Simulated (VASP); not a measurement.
Input of a VASP 6.6.1 run:

The input POSCAR:

```
FeCuSeO
1.0
    3.9879940000      0.0000000000      0.0000000000
    0.0000000000      3.9879940000      0.0000000000
    0.0000000000      0.0000000000      9.0206980000
Cu Se Fe O
2 2 2 2
Direct
    0.7500000000      0.2500000000      0.5000000000
    0.2500000000      0.7500000000      0.5000000000
    0.2500000000      0.2500000000      0.3442000000
    0.7500000000      0.7500000000      0.6558000000
    0.2500000000      0.7500000000      0.0000000000
    0.7500000000      0.2500000000      0.0000000000
    0.2500000000      0.2500000000      0.9256000000
    0.7500000000      0.7500000000      0.0744000000
```

Contents of INCAR.step1:

```
SYSTEM = FeCuSeO
PREC = Accurate ; ENCUT = 660
ISMEAR = 0 ; SIGMA = 0.1315
LREAL = .FALSE. ; LASPH = .TRUE.
NELM = 120 ; NBANDS = 41
GGA = PE ; ALGO = Normal
EDIFF = 1E-5 ; LWAVE = .TRUE.
LCHARG = .FALSE. ; GGA_COMPAT = .FALSE.
```

INCAR.step2

```
SYSTEM = FeCuSeO
PREC = Accurate ; ENCUT = 660
EDIFF = 1E-6 ; ISMEAR = 0
SIGMA = 0.1315 ; LREAL = .FALSE.
LASPH = .TRUE. ; NELM = 120
ALGO = Normal ; ISIF = 2
LWAVE = .FALSE. ; LCHARG = .TRUE.
METAGGA = R2SCAN ; LMIXTAU = .TRUE.
LELF = .TRUE. ; LVHAR = .TRUE.
NBANDS = 41 ; ISTART = 1
GGA_COMPAT = .FALSE.
```

KPOINTS

```
Automatic mesh
0
G
  9 9 4
  0 0 0
```

Potentials or basis: VASP PAW PBE potentials, release 64 (Cu, Se, Fe, O).

Launch:

```sh
$ cat potpaw_PBE.64/Cu/POTCAR potpaw_PBE.64/Se/POTCAR potpaw_PBE.64/Fe/POTCAR potpaw_PBE.64/O/POTCAR > POTCAR
$ cp INCAR.step1 INCAR
$ mpirun -np 1 vasp_std > vasp.out
$ cp INCAR.step2 INCAR
$ mpirun -np 1 vasp_std > vasp.out
```

Problem. Estimate the pressure.

Solution. -15.0 GPa.

Problem. Predict the largest force.

Solution. 1.893 eV/Å.

Forces in eV/Å, atoms in the order of the input:
```
Cu   0.000  0.000  0.000
Cu   0.000  0.000  0.000
Se   0.000  0.000 -0.115
Se   0.000  0.000  0.115
Fe   0.000  0.000  0.000
Fe   0.000  0.000  0.000
O    0.000  0.000  1.893
O    0.000  0.000 -1.893
```

Caveat: the stress differs along the axes, from -19 to -6 GPa; the PAW data sets were made with another functional, which shifts forces and pressure a little; the run has no spin polarisation; semilocal functionals often make such compounds metallic where correlation or magnetic order opens a gap, which also shifts bond lengths. Spin polarisation is off, so any magnetic state and its effect on volume and gap are missing.

Time and hardware: the r2SCAN single point behind this (8 atoms in its input) took 20 min of wall time on one MPI rank of Intel Xeon 6975P-C (Granite Rapids). The host was shared with other jobs, which can slow a run.
